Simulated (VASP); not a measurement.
A run of VASP 6.6.1 is set up as follows.

The input INCAR:

```
SYSTEM = SiC
PREC = Accurate ; ENCUT = 600
EDIFF = 1E-6 ; ISMEAR = 0
SIGMA = 0.02 ; LREAL = .False.
LASPH = .True. ; NELM = 120
ALGO = Normal ; ISIF = 2
LWAVE = .False. ; LCHARG = .False.
GGA = CA ; NBANDS = 11
GGA_COMPAT = .False.
```

KPOINTS

```
regular mesh
0
Gamma
  16 16 16
  0 0 0
```

The input POSCAR:

```
SiC
1.0
    0.0000000000      1.8551921725      1.8551921725
    1.8551921725      0.0000000000      1.8551921725
    1.8551921725      1.8551921725      0.0000000000
Si C
1 1
Direct
    0.0000000000      0.0000000000      0.0000000000
    0.2500000000      0.2500000000      0.2500000000
```

Potentials or basis: VASP PAW LDA potentials, release 64 (Si, C).

Run with:

```sh
$ cat potpaw_LDA.64/Si/POTCAR potpaw_LDA.64/C/POTCAR > POTCAR
$ mpirun -np 1 vasp_std > vasp.out
```

Problem. Estimate the band gap on the k mesh.

Solution. 0.75 eV (least direct gap 4.80 eV).

Problem. Estimate the pressure.

Solution. 250.5 GPa.

Caveat: the cell stands under pressure; semilocal functionals underestimate gaps, and a narrow one can read as zero. A k mesh can miss the band edges.

Time and hardware: the LDA single point behind this (2 atoms in its input) took 12 s on one MPI rank of Intel Xeon 8481C. The host was shared with other jobs.
